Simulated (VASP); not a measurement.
A run of VASP 6.6.1 is set up as follows.

Contents of INCAR:

```
SYSTEM = Cr
PREC = Accurate
ENCUT = 600
EDIFF = 1E-7
ISMEAR = 0
SIGMA = 0.1
LREAL = .FALSE.
LASPH = .TRUE.
NELM = 60
ALGO = Normal
ISIF = 3
LWAVE = .FALSE.
LCHARG = .FALSE.
GGA = PE
IBRION = 2
NSW = 90
EDIFFG = -0.04
```

Contents of KPOINTS:

```
regular mesh
0
G
  8 8 8
  0 0 0
```

Contents of POSCAR:

```
Cr
1.0
   -2.3090310874      2.3090310874      1.2596190817
    2.3090310874     -2.3090310874      1.2596190817
    2.3090310874      2.3090310874     -1.2596190817
Cr
2
Direct
    0.0000000000      0.0000000000      0.0000000000
    0.7500000000      0.2500000000      0.5000000000
```

Potentials or basis: VASP PAW PBE potentials, release 64 (Cr_pv).

Launch:

```console
$ cat potpaw_PBE.64/Cr_pv/POTCAR > POTCAR
$ mpirun -np 1 vasp_std > vasp.out
```

Question: What does it give for the relaxed cell?

Answer: a = 3.401 Å, b = 3.401 Å, c = 3.401 Å, α = 97.45°, β = 97.45°, γ = 137.79°.

Question: Estimate the relaxed volume.

Answer: 12.33 Å³/atom.

Question: Estimate the band gap on the k mesh.

Answer: Zero (band 12 reaches 11.21 eV, above the bottom of band 13 at 9.90 eV).

Question: What does it give for the space group after relaxing (to 0.05 Å)?

Answer: I4_1/amd (No. 141).

Stress tensor (GPa, compression positive):
```
 0.08  0.00  0.00
 0.00  0.08  0.00
 0.00  0.00 -0.05
```

Caveat: the run has no spin polarisation. Spin polarisation is off, so any magnetic state and its effect on volume and gap are missing.

Cost: the PBE cell relaxation behind this (2 atoms in its input) took 68 s (wall time) on one MPI rank of Intel Xeon Platinum 8488C (Sapphire Rapids). The host was shared, so the time is rough.
